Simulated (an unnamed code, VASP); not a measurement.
**Ga: VASP beside the unnamed code**

File INCAR:

```
ALGO     = Fast           # electronic algorithm
EDIFF    = 1E-6           # SCF threshold, eV
ENCUT    = 520            # plane-wave cutoff, eV
GGA      = PS             # functional
ISIF     = 2              # what is computed and relaxed
ISMEAR   = -1             # smearing method
LASPH    = T              # aspherical terms in the spheres
LCHARG   = F              # write CHGCAR
LREAL    = F              # projectors in reciprocal space
LWAVE    = F              # write WAVECAR
NBANDS   = 20             # bands
NELM     = 80             # most SCF steps
PREC     = Accurate       # precision mode
SIGMA    = 0.05           # smearing width, eV
```

File KPOINTS:

```
k-points
0
Gamma
  9 8 7
```

Contents of POSCAR:

```
Ga
1.0
    1.3427350000     -4.0126700000      0.0000000000
    1.4232650000      4.0403300000      0.0000000000
   -0.1174474948     -0.0011744749      3.3299294416
Ga
2
Direct
    0.1310000000      0.8690000000      0.7500000000
    0.8690000000      0.1310000000      0.2500000000
```

input.yaml

```yaml
crystal:
  lattice:
    - [1.342735, -4.01267, 0.0]
    - [1.423265, 4.04033, 0.0]
    - [-0.1174474948, -0.0011744749, 3.3299294416]
  atoms:
    - { symbol: Ga, position: [0.131, 0.869, 0.75] }
    - { symbol: Ga, position: [0.869, 0.131, 0.25] }
hamiltonian:
  xc: pbesol
  pseudopotentials: { kind: paw }
kpoints:
  mp_grid: { grid: [9, 8, 7] }
  band_path:
    path:
      - [[0.0, 0.0, 0.5], [0.0, 0.0, 0.0], [-0.5, 0.5, 0.0]]
      - [[-0.5, 0.5, 0.5], [0.0, 0.0, 0.0], [0.0, -0.5, 0.0]]
      - [[0.0, -0.5, 0.5], [0.0, 0.0, 0.0], [-0.5, 0.0, 0.0]]
      - [[-0.5, 0.0, 0.5], [0.0, 0.0, 0.0]]
    npoints: 14
scf:
  occupations: { method: fermi_dirac, width: 0.05 }
  n_extra_bands: 6
output:
  forces: true
  stress: true
  eigenvalues: true
  fatbands: false
```

Alike in both runs: functional PBEsol; k mesh 9 × 8 × 7; occupations fermi-dirac, width 0.05 eV; no spin polarisation.

|  | VASP | unnamed code |
| --- | --- | --- |
| version | VASP 6.6.1 | unnamed code |
| potentials or method | VASP PAW PBE potentials, release 64 (Ga_d) | unnamed-code PAW |
| plane-wave cutoff (eV) | 520 | 420 |
| valence electrons in the cell | 26 | 26 |
| task | single point | band structure |

|  | VASP | unnamed code | unnamed code less VASP |
| --- | --- | --- | --- |
| gap on the k mesh at the Fermi level (eV) | none | none | - |
| pressure (GPa) | -1.6 | -1.7 | -0.07 |
| traceless stress, the component that is largest in VASP (GPa) | 1.28 | 1.27 | -0.012 |
| rms of the force components (eV/Å) | 0.135 | 0.134 | -0.0007 |

VASP's potentials were made for PBE, not for PBEsol. Atom by atom the forces differ by 0.001 eV/Å (rms over components). A gap of «none» marks a metal or a gap that the smearing closes.

Run times:

|  | VASP | unnamed code |
| --- | --- | --- |
| wall time | not given | 5.3 s |
| run on | 1 core | 2 threads |
| processor | AMD EPYC 9R45 (Zen 5) | AMD EPYC 7R13 (Zen 3) |
| launch command | `mpirun -np 1 vasp_std > vasp.out` | `dft run input.yaml --threads 2 --pin off --max-ram 5632MiB --backend cpu --events-out ev --progress --plain --runs-dir out` |

Each time is that of a single run on a shared host, so it is rough. A time includes anything else that the run computed. The unnamed code was a development build. These times show the scale of the cost.
